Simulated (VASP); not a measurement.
# LiNbO3 (P1) in VASP: further runs

LiNbO3 is run at these levels: LDA; tasks: single point.

Program: VASP 6.6.1. These are calculated values, not measurements. Logs are shortened: lines on timing, memory, paths and dates and some standing lists are left out, and cuts for length are marked.

### 1 The cell of the first run

The typed cell holds 10 atoms: a = 5.493 Å, b = 5.493 Å, c = 5.493 Å, α = 55.86°, β = 55.86°, γ = 55.86°.

### 2 Single point, LDA

INCAR

```
PREC = Accurate
ENCUT = 520
EDIFF = 1E-6
ISMEAR = 0
SIGMA = 0.05
LREAL = F
LASPH = T
NELM = 100
ALGO = Normal
ISIF = 2
LWAVE = F
LCHARG = F
NBANDS = 45
```

KPOINTS

```
regular mesh
0
Gamma
  6 6 6
```

POSCAR

```
LiNbO3
1.0
    2.5728411514      1.4854305313      4.6197926500
   -2.5728411514      1.4854305313      4.6197926500
    0.0000000000     -2.9708610626      4.6197926500
Li Nb O
2 2 6
Direct
    0.3567148649      0.3567148649      0.3567148649
    0.6432851351      0.6432851351      0.6432851351
    0.1961737654      0.1206322797      0.1536119496
    0.9079405838      0.8323990981      0.8653787680
    0.5602157378      0.9564037177      0.2200141155
    0.2200141155      0.5602157378      0.9564037177
    0.9564037177      0.2200141155      0.5602157378
    0.4397842622      0.0435962823      0.7799858845
    0.7799858845      0.4397842622      0.0435962823
    0.0435962823      0.7799858845      0.4397842622
```

Potentials or basis: VASP PAW LDA potentials, release 64 (Li_sv, Nb_sv, O).

Launch:

```console
cat potpaw_LDA.64/Li_sv/POTCAR potpaw_LDA.64/Nb_sv/POTCAR potpaw_LDA.64/O/POTCAR > POTCAR
mpirun -np 1 vasp_std > vasp.out
```

OUTCAR:

```text
PREC = Accurate
   ENCUT = 520
   EDIFF = 1E-6
   ISMEAR = 0
   LREAL = F
   LASPH = T
   NELM = 100
   ISIF = 2

 ion  position               nearest neighbor table
   1  0.357  0.357  0.357-   9 2.10   8 2.10  10 2.10   7 2.19   6 2.19   5 2.19   3 2.78
   2  0.643  0.643  0.643-   6 2.10   5 2.10   7 2.10  10 2.19   9 2.19   8 2.19
   3  0.196  0.121  0.154-   5 1.84   8 1.85  10 1.91   7 2.07   6 2.07   9 2.13   1 2.78   4 3.04
                             4 3.04   4 3.04
   4  0.908  0.832  0.865-   6 1.63   7 1.88   5 1.94   9 2.16  10 2.16   8 2.36   3 3.04   3 3.04
                             3 3.04
   5  0.560  0.956  0.220-   3 1.84   4 1.94   2 2.10   1 2.19
   6  0.220  0.560  0.956-   4 1.63   3 2.07   2 2.10   1 2.19
   7  0.956  0.220  0.560-   4 1.88   3 2.07   2 2.10   1 2.19
   8  0.440  0.044  0.780-   3 1.85   1 2.10   2 2.19   4 2.36
   9  0.780  0.440  0.044-   1 2.10   3 2.13   4 2.16   2 2.19
  10  0.044  0.780  0.440-   3 1.91   1 2.10   4 2.16   2 2.19

  LATTYP: Found a trigonal (rhomboedric) cell.
 ALAT       =     5.4925858739
 COS(alpha) =     0.5611640167

  Lattice vectors:

 A1 = (   2.5728411514,   1.4854305313,   4.6197926500)
 A2 = (  -2.5728411514,   1.4854305313,   4.6197926500)
 A3 = (   0.0000000000,  -2.9708610626,   4.6197926500)

Analysis of symmetry for initial positions (statically):
=====================================================================
 Subroutine PRICEL returns:
 Original cell was already a primitive cell.

 Routine SETGRP: Setting up the symmetry group for a
 trigonal (rhombohedral) supercell.

 Subroutine GETGRP returns: Found  1 space group operations
 (whereof  1 operations were pure point group operations)
 out of a pool of 12 trial point group operations.

The static configuration has the point symmetry C_1 .

Analysis of symmetry for dynamics (positions and initial velocities):
=====================================================================
 Subroutine PRICEL returns:
 Original cell was already a primitive cell.

 Routine SETGRP: Setting up the symmetry group for a
 trigonal (rhombohedral) supercell.

 Subroutine GETGRP returns: Found  1 space group operations
 (whereof  1 operations were pure point group operations)
 out of a pool of 12 trial point group operations.

The dynamic configuration has the point symmetry C_1 .

 Subroutine INISYM returns: Found  1 space group operations
 (whereof  1 operations are pure point group operations),
 and found     1 'primitive' translations

----------------------------------------------------------------------------------------

                                     Primitive cell

  volume of cell :     105.9349

  direct lattice vectors                    reciprocal lattice vectors
     2.572841151  1.485430531  4.619792650     0.194337688  0.112200916  0.072153310
    -2.572841151  1.485430531  4.619792650    -0.194337688  0.112200916  0.072153310
     0.000000000 -2.970861063  4.619792650     0.000000000 -0.224401833  0.072153310

  length of vectors
     5.492585874  5.492585874  5.492585874     0.235716530  0.235716530  0.235716530

  position of ions in fractional coordinates (direct lattice)
     0.356714865  0.356714865  0.356714865
     0.643285135  0.643285135  0.643285135
     0.196173765  0.120632280  0.153611950
     0.907940584  0.832399098  0.865378768
     0.560215738  0.956403718  0.220014115
     0.220014115  0.560215738  0.956403718
     0.956403718  0.220014115  0.560215738
     0.439784262  0.043596282  0.779985885
     0.779985885  0.439784262  0.043596282
     0.043596282  0.779985885  0.439784262

  ion indices of the primitive-cell ions
   primitive index   ion index
                 1           1
                 2           2
                 3           3
                 4           4
                 5           5
                 6           6
                 7           7
                 8           8
                 9           9
                10          10

----------------------------------------------------------------------------------------

 KPOINTS: regular mesh

Automatic generation of k-mesh.
 Grid dimensions read from file:
 generate k-points for:    6    6    6

 Generating k-lattice:

  Cartesian coordinates                     Fractional coordinates (reciprocal lattice)
     0.032389615  0.018700153  0.012025552     0.166666667 -0.000000000  0.000000000
    -0.032389615  0.018700153  0.012025552    -0.000000000  0.166666667  0.000000000
     0.000000000 -0.037400305  0.012025552     0.000000000  0.000000000  0.166666667

  Length of vectors
     0.039286088  0.039286088  0.039286088

  Shift w.r.t. Gamma in fractional coordinates (k-lattice)
     0.000000000  0.000000000  0.000000000

 Subroutine IBZKPT returns following result:
 ===========================================

 Found    112 irreducible k-points:

 Following reciprocal coordinates:
            Coordinates               Weight
  0.000000  0.000000  0.000000      1.000000
  0.166667 -0.000000  0.000000      2.000000
 -0.000000  0.166667  0.000000      2.000000
  0.000000  0.000000  0.166667      2.000000
  0.333333  0.000000  0.000000      2.000000
  0.000000  0.333333  0.000000      2.000000
[... 16 lines left out ...]
 -0.166667  0.500000  0.000000      2.000000
  0.166667  0.000000  0.500000      2.000000
 [... further k-points ...]
   k-points           NKPTS =    112   k-points in BZ     NKDIM =    112   number of bands    NBANDS=     45
   number of dos      NEDOS =    301   number of ions     NIONS =     10
   total plane-waves  NPLWV =  74088
   dimension x,y,z NGX =    42 NGY =   42 NGZ =   42
   dimension x,y,z NGXF=    84 NGYF=   84 NGZF=   84
   ions per type =               2   2   6
   NGX,Y,Z   is equivalent  to a cutoff of  12.71, 12.71, 12.71 a.u.
   NGXF,Y,Z  is equivalent  to a cutoff of  25.42, 25.42, 25.42 a.u.
 SYSTEM =  unknown system
   PREC   = accura    normal or accurate (medium, high low for compatibility)
   ISTART =      0    job   : 0-new  1-cont  2-samecut
   ICHARG =      2    charge: 1-file 2-atom 10-const
   ISPIN  =      1    spin polarized calculation?
   LNONCOLLINEAR =      F non collinear calculations
   LSORBIT =      F    spin-orbit coupling
   LASPH  =      T    aspherical Exc in radial PAW
   ENCUT  =  520.0 eV  38.22 Ry    6.18 a.u.  10.21 10.21 10.21*2*pi/ulx,y,z
   NELM   =    100;   NELMIN=  2; NELMDL= -5     # of ELM steps
   EDIFF  = 0.1E-05   stopping-criterion for ELM
   LREAL  =      F    real-space projection
   EDIFFG = 0.1E-04   stopping-criterion for IOM
   NSW    =      0    number of steps for IOM
   IBRION =     -1    ionic relax: 0-MD 1-quasi-New 2-CG
   NFREE  =      0    steps in history (QN), initial steepest desc. (CG)
   ISIF   =      2    stress and relaxation
   ISYM   =      2    0-nonsym 1-usesym 2-fastsym
   POTIM  = 0.5000    time-step for ionic-motion
   TEBEG  =    0.0;   TEEND  =   0.0 temperature during run
   PSTRESS=    0.0 pullay stress
   NELECT =      68.0000    total number of electrons
   NUPDOWN=      -1.0000    fix difference up-down
   EMIN   =  10.00;   EMAX   =-10.00  energy-range for DOS
   EFERMI =   0.00;   METHOD = LEGACY
   ISMEAR =     0;   SIGMA  =   0.05  broadening in eV -4-tet -1-fermi 0-gaus
   EFERMI_NEDOS =   21; number of points for ismear=-14 and -15
   IALGO  =     38    algorithm
   IMIX   =      4    mixing-type and parameters
     AMIX     =   0.40;   BMIX     =  1.00
     AMIX_MAG =   1.60;   BMIX_MAG =  1.00
  volume/ion in A,a.u.               =      10.59        71.49
  Fermi-wavevector in a.u.,A,eV,Ry     =   1.412206  2.668683 27.134458  1.994326
  Thomas-Fermi vector in A             =   2.533979
   LORBIT       =      0    0 simple, 1 ext, 2 COOP (PROOUT), +10 PAW based schemes
   GGA     = CA    functional components
   LHFCALC =     F    Hartree Fock is set to
   AEXX    =    0.0000 exact exchange contribution
   IVDW    =     0    specifies the selected vdW correction
   LEPSILON=     F    determine dielectric tensor
   LRPA    =     F    only Hartree local field effects (RPA)
 non-spin polarized calculation
 Gauss-broadening in eV      SIGMA  =   0.05
  energy-cutoff  :      520.00
  volume of cell :      105.93
 maximum number of plane-waves:      2892
 NGX is ok and might be reduce to    42
   NGX = 21   NGY = 21   NGZ = 21

 number of electron      67.9999994 magnetization

 Free energy of the ion-electron system (eV)
  ---------------------------------------------------
  ext. energy  EPLUGINS =         0.00000000
  ---------------------------------------------------
  free energy    TOTEN  =       -85.09025332 eV

  energy without entropy =      -85.09025332  energy(sigma->0) =      -85.09025332

 E-fermi :   4.1785     XC(G=0): -11.2952

 val. band max:        3.9145481479   @ k =   0.1667   0.1667   0.0000
 cond. band min:       6.7150148446   @ k =   0.0000   0.0000   0.5000
 fundamental gap:      2.8004666967
 Fermi energy:         4.1784832282

 k-point     1 :       0.0000    0.0000    0.0000
  band No.  band energies     occupation
      1     -50.5503      2.00000
      2     -50.2290      2.00000
      3     -38.1198      2.00000
      4     -37.9872      2.00000
      5     -28.0128      2.00000
      6     -27.1464      2.00000
[... 37 lines left out ...]
     44      12.4321      0.00000
     45      12.8641      0.00000

 k-point     2 :       0.1667   -0.0000    0.0000
  band No.  band energies     occupation
      1     -50.5483      2.00000
      2     -50.2310      2.00000
      3     -38.1197      2.00000
      4     -37.9872      2.00000
      5     -28.0126      2.00000
      6     -27.1449      2.00000
[... 37 lines left out ...]
     44      12.4503      0.00000
     45      12.7873      0.00000

 k-point     3 :      -0.0000    0.1667    0.0000
  band No.  band energies     occupation
      1     -50.5482      2.00000
      2     -50.2311      2.00000
      3     -38.1197      2.00000
      4     -37.9873      2.00000
      5     -28.0070      2.00000
      6     -27.1540      2.00000
[... 37 lines left out ...]
     44      12.3264      0.00000
     45      12.8755      0.00000

 k-point     4 :       0.0000    0.0000    0.1667
  band No.  band energies     occupation
      1     -50.5484      2.00000
      2     -50.2310      2.00000
      3     -38.1197      2.00000
      4     -37.9872      2.00000
      5     -28.0162      2.00000
      6     -27.1315      2.00000
[... 901 lines left out ...]
     44      12.5933      0.00000
     45      12.8542      0.00000

 k-point    23 :      -0.1667    0.5000    0.0000
  band No.  band energies     occupation
      1     -50.5421      2.00000
      2     -50.2376      2.00000
      3     -38.1195      2.00000
      4     -37.9876      2.00000
      5     -27.9996      2.00000
      6     -27.1468      2.00000
[... 37 lines left out ...]
     44      12.6718      0.00000
     45      12.9948      0.00000

 k-point    24 :       0.1667    0.0000    0.5000
  band No.  band energies     occupation
      1     -50.5424      2.00000
      2     -50.2372      2.00000
      3     -38.1195      2.00000
      4     -37.9876      2.00000
      5     -28.0175      2.00000
      6     -27.0967      2.00000
[... 37 lines left out ...]
     44      12.3558      0.00000
     45      12.7958      0.00000

 [... further k-points ...]

------------------------ aborting loop because EDIFF is reached ----------------------------------------

  FORCE on cell =-STRESS in cart. coord.  units (eV):
  Direction    XX          YY          ZZ          XY          YZ          ZX
  --------------------------------------------------------------------------------------
  -------------------------------------------------------------------------------------
  Total       14.2382516      0.0056829      1.3872818     -1.2318914     -1.1632530      6.4490157
  in kB      215.3417272      0.0859494     20.9814850    -18.6313339    -17.5932356     97.5360047
  external PRESSURE =      78.8030538 kB  Pullay stress =       0.0000000 kB

 VOLUME and BASIS-vectors are now :
 -----------------------------------------------------------------------------
  energy-cutoff  :      520.00
  volume of cell :      105.93
      direct lattice vectors                 reciprocal lattice vectors
     2.572841151  1.485430531  4.619792650     0.194337688  0.112200916  0.072153310
    -2.572841151  1.485430531  4.619792650    -0.194337688  0.112200916  0.072153310
     0.000000000 -2.970861063  4.619792650     0.000000000 -0.224401833  0.072153310

 POSITION                                       TOTAL-FORCE (eV/Angst)
 -----------------------------------------------------------------------------------
      0.00000      0.00000      4.94385         0.190769     -0.090964      0.822276
      0.00000      0.00000      8.91553         0.368451      0.049077      0.791313
      0.19436      0.01423      2.17323        -2.865190     -0.888510     -5.812853
      0.19436      0.01423     12.03788        -9.223678      0.609017     -7.339611
     -1.01933      1.59920      8.02289         2.020072     -0.217295      2.584958
     -0.87528     -1.68237      8.02289         8.360471     -0.267891      4.666954
      1.89461      0.08316      8.02289         0.125022      0.087413      0.849231
      1.01933     -1.59920      5.83649        -0.202522     -0.147831      0.348078
      0.87528      1.68237      5.83649         0.896928      0.695828      2.052862
     -1.89461     -0.08316      5.83649         0.329676      0.171155      1.036791
 -----------------------------------------------------------------------------------
    total drift:                               -0.000228     -0.000506     -0.000049

  FREE ENERGIE OF THE ION-ELECTRON SYSTEM (eV)
  ---------------------------------------------------
  free  energy   TOTEN  =       -85.0902533168 eV

  energy  without entropy=      -85.0902533168  energy(sigma->0) =      -85.09025332
```

It took 12 min on 1 thread of Intel Xeon Platinum 8375C at 2.90GHz (Ice Lake), shared host; peak memory 0.51 GiB.

Results:

```
Free energy            : -85.0903 eV
Largest force          : 11.803 eV/Å
Band gap on the k mesh : 2.80 eV (least direct gap 2.86 eV)
```

Forces in eV/Å, atoms in the order of the input:
```
Li   0.191 -0.091  0.822
Li   0.368  0.049  0.791
Nb  -2.865 -0.889 -5.813
Nb  -9.224  0.609 -7.340
O    2.020 -0.217  2.585
O    8.360 -0.268  4.667
O    0.125  0.087  0.849
O   -0.203 -0.148  0.348
O    0.897  0.696  2.053
O    0.330  0.171  1.037
```

Caveat: the cell differs from its parent crystal (all Nb atoms moved +0.263 Å, as atom 3 towards its neighbour atom 5 (O) at 2.098 Å); the cutoff is under 1.25 times the usual one of these potentials, so pressure, stress and relaxed cells hold a basis-set (Pulay) error; forces of over 1 eV/Å act on the atoms, so gaps and moduli don't describe the material at rest.

[end of part 1 of 2]
